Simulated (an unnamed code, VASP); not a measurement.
**ZrNb3: VASP beside the unnamed code**

INCAR

```
  PREC = Accurate
  ENCUT = 500
  EDIFF = 1E-7
  ISMEAR = 0
  SIGMA = 0.1
  LREAL = F
  LASPH = T
  NELM = 120
  ALGO = Normal
  ISIF = 3
  LWAVE = F
  LCHARG = F
  GGA = PE
  IBRION = 2
  NSW = 90
  EDIFFG = -0.04
  GGA_COMPAT = F
  NELMIN = 4
```

The input KPOINTS:

```
Automatic mesh
0
Gamma
  6 6 6
```

Contents of POSCAR:

```
ZrNb3
1.0
   -1.9286897422      1.9286897422      4.3082420215
    1.9286897422     -1.9286897422      4.3082420215
    1.9286897422      1.9286897422     -4.3082420215
Zr Nb
1 3
Direct
    0.0000000000      0.0000000000      0.0000000000
    0.5000000000      0.5000000000      0.0000000000
    0.2500000000      0.7500000000      0.5000000000
    0.7500000000      0.2500000000      0.5000000000
```

Input for the unnamed code:

```yaml
crystal:
  lattice:
    - [-1.9286897422, 1.9286897422, 4.3082420215]
    - [1.9286897422, -1.9286897422, 4.3082420215]
    - [1.9286897422, 1.9286897422, -4.3082420215]
  atoms:
    - { symbol: Zr, position: [0.0, 0.0, 0.0] }
    - { symbol: Nb, position: [0.5, 0.5, 0.0] }
    - { symbol: Nb, position: [0.25, 0.75, 0.5] }
    - { symbol: Nb, position: [0.75, 0.25, 0.5] }
basis:
  ecutwfc: 420
kpoints:
  mp_grid: { grid: [6, 6, 6] }
hamiltonian:
  xc: pbe
scf:
  occupations: { method: gaussian, width: 0.1 }
  lower_state_search: "off"
output:
  forces: true
  stress: true
  eigenvalues: true
relax:
  adjacent_minimum: "off"
  f_tol: 0.04
  max_steps: 70
  cell: { stress_tol: 0.4 }
```

Alike in both runs: task relaxation of cell and atoms; functional PBE; k mesh 6 × 6 × 6; occupations gaussian, width 0.1 eV; no spin polarisation.

|  | VASP | unnamed code |
| --- | --- | --- |
| version | VASP 6.6.1 | unnamed code |
| potentials or method | VASP PAW PBE potentials, release 64 (Zr_sv, Nb_sv) | scalar-relativistic, plane waves, PAW |
| plane-wave cutoff (eV) | 500 | 420 |
| valence electrons in the cell | 51 | 51 |

The unnamed code gave:

| Item | Value |
| --- | --- |
| gap on the k mesh at the Fermi level, each at its own relaxed structure (eV) | none |
| relaxed volume (Å³/atom) | 19.40 |
| relaxed length of the cell vector where the two differ most in proportion (Å) | 5.687 |

Estimate VASP's values.

gap on the k mesh at the Fermi level, each at its own relaxed structure (eV): none; relaxed volume (Å³/atom): 19.35; relaxed length of the cell vector where the two differ most in proportion (Å): 5.665.

A gap of «none» marks a metal or a gap that the smearing closes.

Noted on VASP's run: the volume moved by over 15 %.

How long it took:

- unnamed code: 34 s of wall time on 1 thread of an Arm Neoverse V2, started by `dft run input.yaml --threads 1 --pin off --max-ram 2560MiB --backend cpu --events-out ev --progress --plain --runs-dir out`.

Each time is that of a single run on a host shared with other jobs, which can slow it. The unnamed code's time covers its whole relaxation, of 9 steps. The unnamed code was a development build.
